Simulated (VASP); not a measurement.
# AlCo (rocksalt type) (Fm-3m) in VASP: further runs

Runs on AlCo (rocksalt type). Level: PBE. Tasks: relaxation of cell and atoms.

Everything below comes from runs of VASP 6.6.1. Logs are shortened: lines on timing, memory, paths and dates and some standing lists are left out, and cuts for length are marked.

## (1) The cell of the first run

Symmetry: Fm-3m, No. 225, cubic system. Conventional cell: a = 4.555 Å, b = 4.555 Å, c = 4.555 Å, α = 90.00°, β = 90.00°, γ = 90.00°. Within 3.0 Å of Co (site symmetry m-3m) lie 6 Al at 2.28 Å. Al (site symmetry m-3m) has 6 Co at 2.28 Å within 3.0 Å.

## (2) Relaxation of cell and atoms, PBE, target pressure 25 GPa, at which the enthalpy is minimised

INCAR

```
SYSTEM = AlCo
  PREC = Accurate
  ENCUT = 600
  EDIFF = 1E-7
  ISMEAR = -1
  SIGMA = 0.08
  LREAL = .False.
  LASPH = .True.
  NELM = 100
  ALGO = Normal
  ISIF = 3
  LWAVE = .False.
  LCHARG = .False.
  GGA = PE
  IBRION = 2
  NSW = 60
  EDIFFG = -0.005
  PSTRESS = 250.0
```

KPOINTS

```
Automatic mesh
0
Gamma
  14 14 14
  0 0 0
```

POSCAR

```
AlCo
1.0
    0.0000000000      2.2775511860      2.2775511860
    2.2775511860      0.0000000000      2.2775511860
    2.2775511860      2.2775511860      0.0000000000
Co Al
1 1
Direct
    0.0000000000      0.0000000000      0.0000000000
    0.5000000000      0.5000000000      0.5000000000
```

Potentials or basis: VASP PAW PBE potentials, release 64 (Co, Al).

Started as:

```
cat potpaw_PBE.64/Co/POTCAR potpaw_PBE.64/Al/POTCAR > POTCAR
mpirun -np 1 vasp_std > vasp.out
```

OUTCAR:

```text
SYSTEM = AlCo
   PREC = Accurate
   ENCUT = 600
   EDIFF = 1E-7
   ISMEAR = -1
   LREAL = .False.
   LASPH = .True.
   NELM = 100
   ISIF = 3
   GGA = PE
   IBRION = 2
   NSW = 60
   EDIFFG = -0.005
   PSTRESS = 250.0

 ion  position               nearest neighbor table
   1  0.000  0.000  0.000-   2 2.28   2 2.28   2 2.28   2 2.28   2 2.28   2 2.28
   2  0.500  0.500  0.500-   1 2.28   1 2.28   1 2.28   1 2.28   1 2.28   1 2.28

  LATTYP: Found a face centered cubic cell.
 ALAT       =     4.5551023720

  Lattice vectors:

 A1 = (   0.0000000000,   2.2775511860,   2.2775511860)
 A2 = (   2.2775511860,   0.0000000000,   2.2775511860)
 A3 = (   2.2775511860,   2.2775511860,   0.0000000000)

Analysis of symmetry for initial positions (statically):
=====================================================================
 Subroutine PRICEL returns:
 Original cell was already a primitive cell.

 Routine SETGRP: Setting up the symmetry group for a
 face centered cubic supercell.

 Subroutine GETGRP returns: Found 48 space group operations
 (whereof 48 operations were pure point group operations)
 out of a pool of 48 trial point group operations.

The static configuration has the point symmetry O_h .

Analysis of symmetry for dynamics (positions and initial velocities):
=====================================================================
 Subroutine PRICEL returns:
 Original cell was already a primitive cell.

 Routine SETGRP: Setting up the symmetry group for a
 face centered cubic supercell.

 Subroutine GETGRP returns: Found 48 space group operations
 (whereof 48 operations were pure point group operations)
 out of a pool of 48 trial point group operations.

The dynamic configuration has the point symmetry O_h .

 Subroutine INISYM returns: Found 48 space group operations
 (whereof 48 operations are pure point group operations),
 and found     1 'primitive' translations

----------------------------------------------------------------------------------------

                                     Primitive cell

  volume of cell :      23.6284

  direct lattice vectors                    reciprocal lattice vectors
     0.000000000  2.277551186  2.277551186    -0.219534034  0.219534034  0.219534034
     2.277551186  0.000000000  2.277551186     0.219534034 -0.219534034  0.219534034
     2.277551186  2.277551186  0.000000000     0.219534034  0.219534034 -0.219534034

  length of vectors
     3.220943776  3.220943776  3.220943776     0.380244101  0.380244101  0.380244101

  position of ions in fractional coordinates (direct lattice)
     0.000000000  0.000000000  0.000000000
     0.500000000  0.500000000  0.500000000

  ion indices of the primitive-cell ions
   primitive index   ion index
                 1           1
                 2           2

----------------------------------------------------------------------------------------

 KPOINTS: Automatic mesh

Automatic generation of k-mesh.
 Grid dimensions read from file:
 generate k-points for:   14   14   14

 Generating k-lattice:

  Cartesian coordinates                     Fractional coordinates (reciprocal lattice)
    -0.015681002  0.015681002  0.015681002     0.071428571  0.000000000  0.000000000
     0.015681002 -0.015681002  0.015681002     0.000000000  0.071428571  0.000000000
     0.015681002  0.015681002 -0.015681002     0.000000000  0.000000000  0.071428571

  Length of vectors
     0.027160293  0.027160293  0.027160293

  Shift w.r.t. Gamma in fractional coordinates (k-lattice)
     0.000000000  0.000000000  0.000000000

 Subroutine IBZKPT returns following result:
 ===========================================

 Found    104 irreducible k-points:

 Following reciprocal coordinates:
            Coordinates               Weight
  0.000000  0.000000  0.000000      1.000000
  0.071429  0.000000  0.000000      8.000000
  0.142857  0.000000  0.000000      8.000000
  0.214286  0.000000  0.000000      8.000000
  0.285714  0.000000  0.000000      8.000000
  0.357143  0.000000  0.000000      8.000000
[... 16 lines left out ...]
  0.214286  0.142857  0.000000     24.000000
  0.285714  0.142857  0.000000     24.000000
 [... further k-points ...]
   k-points           NKPTS =    104   k-points in BZ     NKDIM =    104   number of bands    NBANDS=     10
   number of dos      NEDOS =    301   number of ions     NIONS =      2
   total plane-waves  NPLWV =  21952
   dimension x,y,z NGX =    28 NGY =   28 NGZ =   28
   dimension x,y,z NGXF=    56 NGYF=   56 NGZF=   56
   ions per type =               1   1
   NGX,Y,Z   is equivalent  to a cutoff of  14.45, 14.45, 14.45 a.u.
   NGXF,Y,Z  is equivalent  to a cutoff of  28.90, 28.90, 28.90 a.u.
 SYSTEM =  AlCo
   PREC   = accura    normal or accurate (medium, high low for compatibility)
   ISTART =      0    job   : 0-new  1-cont  2-samecut
   ICHARG =      2    charge: 1-file 2-atom 10-const
   ISPIN  =      1    spin polarized calculation?
[... 49 lines left out ...]
  ---------------------------------------------------
  ext. energy  EPLUGINS =         0.00000000
  ---------------------------------------------------
  free energy    TOTEN  =       -10.08687074 eV

  energy without entropy =      -10.06131851  energy(sigma->0) =      -10.07409462

------------------------ aborting loop because EDIFF is reached ----------------------------------------

  FORCE on cell =-STRESS in cart. coord.  units (eV):
  Direction    XX          YY          ZZ          XY          YZ          ZX
  --------------------------------------------------------------------------------------
  -------------------------------------------------------------------------------------
  Total        3.6477701      3.6477701      3.6477701      0.0000000      0.0000000     -0.0000000
  in kB      247.3452659    247.3452659    247.3452659      0.0000000      0.0000000     -0.0000000
  external PRESSURE =      -2.6547341 kB  Pullay stress =     250.0000000 kB

 VOLUME and BASIS-vectors are now :
 -----------------------------------------------------------------------------
  energy-cutoff  :      600.00
  volume of cell :       23.63
      direct lattice vectors                 reciprocal lattice vectors
     0.000000000  2.277551186  2.277551186    -0.219534034  0.219534034  0.219534034
     2.277551186  0.000000000  2.277551186     0.219534034 -0.219534034  0.219534034
     2.277551186  2.277551186  0.000000000     0.219534034  0.219534034 -0.219534034
[... 46 lines left out ...]
  FREE ENERGIE OF THE ION-ELECTRON SYSTEM (eV)
  ---------------------------------------------------
  free  energy   TOTEN  =       -10.0764107783 eV

  energy  without entropy=      -10.0510105985  energy(sigma->0) =      -10.06371069

  enthalpy is  TOTEN    =        -6.3999252234 eV   P V=        3.6764855549

--------------------------------------- Ionic step        3  -------------------------------------------

 number of electron      12.0000002 magnetization

 Free energy of the ion-electron system (eV)
  ---------------------------------------------------
  ext. energy  EPLUGINS =         0.00000000
  ---------------------------------------------------
  free energy    TOTEN  =       -10.08261576 eV

  energy without entropy =      -10.05712606  energy(sigma->0) =      -10.06987091

 E-fermi :  10.2547     XC(G=0): -12.0847

 val. band max:       10.2288721089   @ k =  -0.4286   0.3571   0.0000
 cond. band min:      10.2714915366   @ k =  -0.3571   0.2857   0.1429
 fundamental gap:      0.0426194277
 Fermi energy:        10.2546541422

 k-point     1 :       0.0000    0.0000    0.0000
  band No.  band energies     occupation
      1      -0.5260      2.00000
      2       8.4008      2.00000
      3       8.4008      2.00000
      4       8.4008      2.00000
      5       8.6245      2.00000
      6       8.6245      2.00000
      7      18.6258      0.00000
      8      18.6258      0.00000
      9      18.6258      0.00000
     10      22.2798      0.00000

 k-point     2 :       0.0714    0.0000    0.0000
  band No.  band energies     occupation
      1      -0.4117      2.00000
      2       8.3400      2.00000
      3       8.4243      2.00000
      4       8.4243      2.00000
      5       8.6103      2.00000
      6       8.6103      2.00000
      7      17.8244      0.00000
      8      18.5845      0.00000
      9      18.5845      0.00000
     10      21.3940      0.00000
[... 274 lines left out ...]
 k-point    24 :       0.2857    0.1429    0.0000
  band No.  band energies     occupation
      1       1.1061      2.00000
      2       7.6608      2.00000
      3       7.9631      2.00000
      4       8.4271      2.00000
      5       8.8691      2.00000
      6       9.0731      2.00000
      7      13.8885      0.00000
      8      16.0842      0.00000
      9      18.6811      0.00000
     10      18.8763      0.00000

 [... further k-points ...]

------------------------ aborting loop because EDIFF is reached ----------------------------------------

  FORCE on cell =-STRESS in cart. coord.  units (eV):
  Direction    XX          YY          ZZ          XY          YZ          ZX
  --------------------------------------------------------------------------------------
  -------------------------------------------------------------------------------------
  Total        3.6835267      3.6835267      3.6835267     -0.0000000     -0.0000000     -0.0000000
  in kB      250.0598434    250.0598434    250.0598434     -0.0000000     -0.0000000     -0.0000000
  external PRESSURE =       0.0598434 kB  Pullay stress =     250.0000000 kB

 VOLUME and BASIS-vectors are now :
 -----------------------------------------------------------------------------
  energy-cutoff  :      600.00
  volume of cell :       23.60
      direct lattice vectors                 reciprocal lattice vectors
     0.000000000  2.276670343  2.276670343    -0.219618972  0.219618972  0.219618972
     2.276670343  0.000000000  2.276670343     0.219618972 -0.219618972  0.219618972
     2.276670343  2.276670343 -0.000000000     0.219618972  0.219618972 -0.219618972

 POSITION                                       TOTAL-FORCE (eV/Angst)
 -----------------------------------------------------------------------------------
      0.00000      0.00000     -0.00000        -0.000000     -0.000000     -0.000000
      2.27667      2.27667      2.27667         0.000000      0.000000      0.000000
 -----------------------------------------------------------------------------------
    total drift:                               -0.000000     -0.000000      0.000000

  FREE ENERGIE OF THE ION-ELECTRON SYSTEM (eV)
  ---------------------------------------------------
  free  energy   TOTEN  =       -10.0826157634 eV

  energy  without entropy=      -10.0571260551  energy(sigma->0) =      -10.06987091

  enthalpy is  TOTEN    =        -6.3999706177 eV   P V=        3.6826451457

 reached required accuracy - stopping structural energy minimisation
```

It took 42 s on 1 thread of Intel Xeon 6975P-C (Granite Rapids), shared host; peak memory 0.18 GiB.

Results:

| Item | Value |
| --- | --- |
| Free energy | -10.0826 eV |
| Relaxed volume | 11.80 Å³/atom |
| Relaxed cell | a = 3.220 Å, b = 3.220 Å, c = 3.220 Å, α = 60.00°, β = 60.00°, γ = 60.00° |
| Space group after relaxing (to 0.1 Å) | Fm-3m (No. 225) |
| Energy change on relaxing (the run minimises the enthalpy) | +2.1 meV/atom |
| Ionic steps | 3 |
| Pressure after relaxing | 25.0 GPa |
| Band gap on the k mesh | zero (bands 6 and 7 overlap by 0.28 eV) |

The path:
| step | energy change (eV) | largest force (eV/Å) | pressure (GPa) | volume (Å³) |
| --- | --- | --- | --- | --- |
| 1 | 0.0000 | 0.0000 | 24.73 | 23.63 |
| 2 | 0.0105 | 0.0000 | 25.38 | 23.56 |
| 3 | 0.0043 | 0.0000 | 25.01 | 23.60 |

Final structure:
```yaml
crystal:
  lattice:
    - [0.00000, 2.27667, 2.27667]
    - [2.27667, 0.00000, 2.27667]
    - [2.27667, 2.27667, 0.00000]
  atoms:
    - { symbol: Co, position: [0.00000, 0.00000, 0.00000] }
    - { symbol: Al, position: [0.50000, 0.50000, 0.50000] }
```

Levels at points of the mesh, in eV from the Fermi level:
```
           k point  band 4  band 5  band 6  band 7  band 8  band 9
(0.00, 0.00, 0.00)   -1.85   -1.63   -1.63    8.37    8.37    8.37
(0.50, 0.00, 0.00)   -2.35   -0.71   -0.71    0.24    7.71    7.71
(0.50, 0.50, 0.00)   -1.14   -0.47   -0.47    0.86    2.29    2.29
```

Caveat: the cell is relaxed towards a set pressure, so the run minimises the enthalpy, not the energy; the run has no spin polarisation. Spin polarisation is off, so any magnetic state and its effect on volume and gap are missing.

## (3) Relaxation of cell and atoms, PBE, target pressure 25 GPa, at which the enthalpy is minimised

INCAR

```
SYSTEM = AlCo
PREC     = Accurate       ! precision mode
ENCUT    = 600            ! plane-wave cutoff, eV
EDIFF    = 1E-6           ! SCF threshold, eV
ISMEAR   = -1             ! smearing method
SIGMA    = 0.08           ! smearing width, eV
LREAL    = .False.        ! projectors in reciprocal space
LASPH    = .True.         ! aspherical terms in the spheres
NELM     = 60             ! most SCF steps
ALGO     = Normal         ! electronic algorithm
ISIF     = 3              ! what is computed and relaxed
LWAVE    = .False.        ! write WAVECAR
LCHARG   = .False.        ! write CHGCAR
GGA      = PE             ! functional
IBRION   = 2              ! ionic algorithm
NSW      = 32             ! ionic steps
EDIFFG   = -0.005         ! ionic threshold
PSTRESS  = 250.0
```

KPOINTS is that of step 2.

POSCAR

```
AlCo
1.0
    0.0000000000      2.2766791311      2.2766791311
    2.2766791311      0.0000000000      2.2766791311
    2.2766791311      2.2766791311      0.0000000000
Co Al
1 1
Direct
    0.0000000000      0.0000000000      0.0000000000
    0.5000000000      0.5000000000      0.5000000000
```

Potentials or basis: VASP PAW PBE potentials, release 64 (Co, Al).

Started as:

```
cat potpaw_PBE.64/Co/POTCAR potpaw_PBE.64/Al/POTCAR > POTCAR
mpirun -np 1 vasp_std > vasp.out
```

Run time: 20 s. Hardware: 1 thread of Intel Xeon 6975P-C (Granite Rapids), shared host; peak memory 0.17 GiB.

Results (log left out):

```
Free energy             : -10.0826 eV
Pressure after relaxing : 25.0 GPa
Band gap on the k mesh  : zero (bands 6 and 7 overlap by 0.28 eV)
```

Final structure:
```cif
data_structure
_symmetry_space_group_name_H-M 'P 1'
_symmetry_Int_Tables_number 1
_cell_length_a 3.2197
_cell_length_b 3.2197
_cell_length_c 3.2197
_cell_angle_alpha 60.000
_cell_angle_beta 60.000
_cell_angle_gamma 60.000
_cell_volume 23.60
loop_
_atom_site_label
_atom_site_type_symbol
_atom_site_fract_x
_atom_site_fract_y
_atom_site_fract_z
_atom_site_occupancy
Co1 Co 0.00000 0.00000 0.00000 1
Al1 Al 0.50000 0.50000 0.50000 1
```

Levels at points of the mesh, in eV from the Fermi level:
```
           k point  band 4  band 5  band 6  band 7  band 8  band 9
(0.00, 0.00, 0.00)   -1.85   -1.63   -1.63    8.37    8.37    8.37
(0.50, 0.00, 0.00)   -2.35   -0.71   -0.71    0.24    7.71    7.71
(0.50, 0.50, 0.00)   -1.14   -0.47   -0.47    0.86    2.29    2.29
```

Caveat: the relaxation stopped at its first step, so nothing moved; the cell is relaxed towards a set pressure, so the run minimises the enthalpy, not the energy; the run has no spin polarisation. Spin polarisation is off, so any magnetic state and its effect on volume and gap are missing.

## (4) Relaxation of cell and atoms, PBE

This run uses another cell than the first one, of 14.06 Å³/atom.

INCAR

```
SYSTEM = AlCo
PREC = Accurate
ENCUT = 600
EDIFF = 1E-7
ISMEAR = -1
SIGMA = 0.08
LREAL = .False.
LASPH = .True.
NELM = 60
ALGO = Normal
ISIF = 3
LWAVE = .False.
LCHARG = .False.
GGA = PE
IBRION = 2
NSW = 60
EDIFFG = -0.005
```

KPOINTS is that of step 3.

POSCAR

```
AlCo
1.0
    0.0000000000      2.4137972614      2.4137972614
    2.4137972614      0.0000000000      2.4137972614
    2.4137972614      2.4137972614      0.0000000000
Co Al
1 1
Direct
    0.0000000000      0.0000000000      0.0000000000
    0.5000000000      0.5000000000      0.5000000000
```

Started as:

```
cat potpaw_PBE.64/Co/POTCAR potpaw_PBE.64/Al/POTCAR > POTCAR
mpirun -np 1 vasp_std > vasp.out
```

Wall time 48 s (1 thread of Intel Xeon 6975P-C (Granite Rapids), shared host); peak memory 0.19 GiB.

The run converged. Its results:

```yaml
Free_energy: -10.3485 eV
Relaxed_volume: 13.73 Å³/atom
Relaxed_cell: a = 3.387 Å, b = 3.387 Å, c = 3.387 Å, α = 60.00°, β = 60.00°, γ = 60.00°
Space_group_after_relaxing_to_0.1_Å: Fm-3m (No. 225)
Energy_gained_by_relaxing: 2.9 meV/atom
Ionic_steps: 3
Pressure_after_relaxing: 0.0 GPa
Band_gap_on_the_k_mesh: zero (bands 6 and 7 overlap by 0.19 eV)
```

Step by step:
```csv
step,energy change (eV),largest force (eV/Å),pressure (GPa),volume (Å³)
1,0.0000,0.0000,-2.73,28.13
2,-0.0045,0.0000,1.35,27.16
3,-0.0058,0.0000,0.00,27.46
```

Final structure:
```
CELL_PARAMETERS angstrom
0.00000 2.39464 2.39464
2.39464 0.00000 2.39464
2.39464 2.39464 0.00000
ATOMIC_POSITIONS crystal
Co 0.00000 0.00000 0.00000
Al 0.50000 0.50000 0.50000
```

Levels at points of the mesh, in eV from the Fermi level:
| k point | band 3 | band 4 | band 5 | band 6 | band 7 | band 8 | band 9 | band 10 |
| --- | --- | --- | --- | --- | --- | --- | --- | --- |
| (0.00, 0.00, 0.00) | -1.41 | -1.41 | -1.26 | -1.26 | 7.28 | 7.28 | 7.28 | 11.18 |
| (0.50, 0.00, 0.00) | -1.91 | -1.91 | -0.53 | -0.53 | 0.17 | 7.22 | 7.22 | 8.72 |
| (0.50, 0.50, 0.00) | -2.43 | -0.88 | -0.34 | -0.34 | 0.68 | 2.07 | 2.07 | 6.64 |

Caveat: the run has no spin polarisation. Spin polarisation is off, so any magnetic state and its effect on volume and gap are missing.

## (5) Overview

| cell | gap on the mesh (eV) | pressure (GPa) |
| --- | --- | --- |
| relaxed to 25 GPa from a = 3.221 Å, angles 60.0°, 2 atoms | none | 25.0 |
| relaxed to 25 GPa from a = 3.220 Å, angles 60.0°, 2 atoms | none | 25.0 |
| relaxed from a = 3.414 Å, angles 60.0°, 2 atoms | none | 0.0 |

Alike in all rows: task relaxation of cell and atoms; level PBE; potentials or basis VASP PAW PBE potentials, release 64 (Co, Al); no spin polarisation; k mesh 14 × 14 × 14; cutoff (eV) 600; smearing fermi-dirac 0.08 eV.

Caveats: the run has no spin polarisation; the cell is relaxed towards a set pressure, so the run minimises the enthalpy, not the energy (at least some runs); the relaxation stopped at its first step, so nothing moved (at least some runs).

Total energies depend on the potentials used, so only differences within one code and one set of settings carry meaning.

The gap in the log of VASP goes by the Fermi energy; the results here count the filled bands.